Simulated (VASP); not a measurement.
Wanted: the native input for a VASP 6.6.1 run.

* Task: single point
* Functional: r2SCAN
* Potentials or basis: VASP PAW PBE potentials, release 64 (Ge_d)
* Cutoff: 550 eV
* k mesh: 14 × 14 × 14
* Occupations: gaussian, width 0.15 eV
* Spin: no spin polarisation
* Dipole correction: no
* Further INCAR settings: ALGO = Normal; EDIFF = 1e-06; NBANDS = 21

Ge:

```
Ge
1.0
    -2.54980    2.54945    1.43549
     2.54913   -2.54925    1.43837
     2.55069    2.55009   -1.43593
Ge
2
Direct
  0.24997 0.74998 0.50001
  0.50003 0.50002 0.99999
```

The input as run:

POSCAR

```
Ge
1.0
   -2.5497959452      2.5494548918      1.4354865970
    2.5491280101     -2.5492509562      1.4383672009
    2.5506869510      2.5500857974     -1.4359306424
Ge
2
Direct
    0.2499710375      0.7499835175      0.5000143278
    0.5000289625      0.5000164825     -0.0000143278
```

INCAR.step1

```
SYSTEM = Ge
ALGO = Normal ; EDIFF = 1E-5
ENCUT = 550 ; GGA = PE
GGA_COMPAT = .FALSE. ; ISMEAR = 0
KPAR = 4 ; LASPH = .TRUE.
LCHARG = .FALSE. ; LREAL = .FALSE.
LWAVE = .TRUE. ; NBANDS = 21
NELM = 120 ; PREC = Accurate
SIGMA = 0.15
```

INCAR.step2

```
SYSTEM = Ge
ALGO = Normal ; EDIFF = 1E-6
ENCUT = 550 ; GGA_COMPAT = .FALSE.
ISIF = 2 ; ISMEAR = 0
ISTART = 1 ; KPAR = 4
LASPH = .TRUE. ; LCHARG = .FALSE.
LMIXTAU = .TRUE. ; LREAL = .FALSE.
LWAVE = .FALSE. ; METAGGA = R2SCAN
NBANDS = 21 ; NELM = 120
PREC = Accurate ; SIGMA = 0.15
```

KPOINTS

```
k-points
0
G
  14 14 14
  0 0 0
```

Potentials or basis: VASP PAW PBE potentials, release 64 (Ge_d).

The run is started by

```bash
$ cat potpaw_PBE.64/Ge_d/POTCAR > POTCAR
$ cp INCAR.step1 INCAR
$ mpirun -np 4 vasp_std > vasp.out
$ cp INCAR.step2 INCAR
$ mpirun -np 4 vasp_std > vasp.out
```

It gave:

The pressure is 0.0 GPa and the band gap on the k mesh is zero (bands 14 and 15 overlap by 5.48 eV).

Caveat: the PAW data sets were made with another functional, which shifts forces and pressure a little.

Run time: 9.5 min on 4 MPI ranks on Intel(R) Xeon(R) 6975P-C (Granite Rapids), on a shared host, peak memory 0.91 GiB a rank.
